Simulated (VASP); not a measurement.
Write the native input for VASP 6.6.1 that does the following.

```
Task                   : single point
Functional             : LDA
Potentials or basis    : VASP PAW LDA potentials, release 64 (V_sv, N)
Cutoff                 : 600 eV
k mesh                 : 6 × 6 × 6
Occupations            : gaussian, width 0.096 eV
Spin                   : collinear spin, ferromagnetic start
Starting moments       : [0.3, 0.0] μB
Dipole correction      : no
Further INCAR settings : ALGO = Normal; EDIFF = 1e-06; NBANDS = 20
```

The structure of VN lies in POSCAR:

```
VN
1.0
    0.0000000000      2.0624650000      2.0624650000
    2.0624650000      0.0000000000      2.0624650000
    2.0624650000      2.0624650000      0.0000000000
V N
1 1
Direct
    0.3040000000      0.6850000000      0.3070000000
    0.8040000000      1.1850000000      0.8070000000
```

The input as run:

INCAR

```
SYSTEM = VN
PREC     = Accurate       ! precision mode
ENCUT    = 600            ! plane-wave cutoff, eV
EDIFF    = 1E-6           ! SCF threshold, eV
ISMEAR   = 0              ! smearing method
SIGMA    = 0.096          ! smearing width, eV
LREAL    = .False.        ! projectors in reciprocal space
LASPH    = .True.         ! aspherical terms in the spheres
NELM     = 200            ! most SCF steps
ALGO     = Normal         ! electronic algorithm
ISIF     = 2              ! what is computed and relaxed
LWAVE    = .False.        ! write WAVECAR
LCHARG   = .False.        ! write CHGCAR
ISPIN    = 2              ! spin polarisation
MAGMOM   = 0.3 0          ! initial moments
LORBIT   = 11             ! projections on sites
LMAXMIX  = 4              ! l up to which the mixer works
NBANDS   = 20             ! bands
GGA_COMPAT= .False.
```

KPOINTS

```
regular mesh
0
Gamma
  6 6 6
  0 0 0
```

Potentials or basis: VASP PAW LDA potentials, release 64 (V_sv, N).

The run is started by

```sh
$ cat potpaw_LDA.64/V_sv/POTCAR potpaw_LDA.64/N/POTCAR > POTCAR
$ mpirun -np 1 vasp_std > vasp.out
```

Results of the run:

```
Pressure                                              : -17.5 GPa
Net moment                                            : 0.31 μB per cell
Site moments                                          : V +0.30; N -0.01 μB
Valence electrons inside the program's atomic spheres : V 11.70; N 3.71
```

Caveat: the k points lie up to 0.44 Å⁻¹ apart; a moment this small can come from the mesh or the smearing.

Wall time 17 s on 1 thread of Intel Xeon 8259CL, on a shared host, peak memory 0.14 GiB.
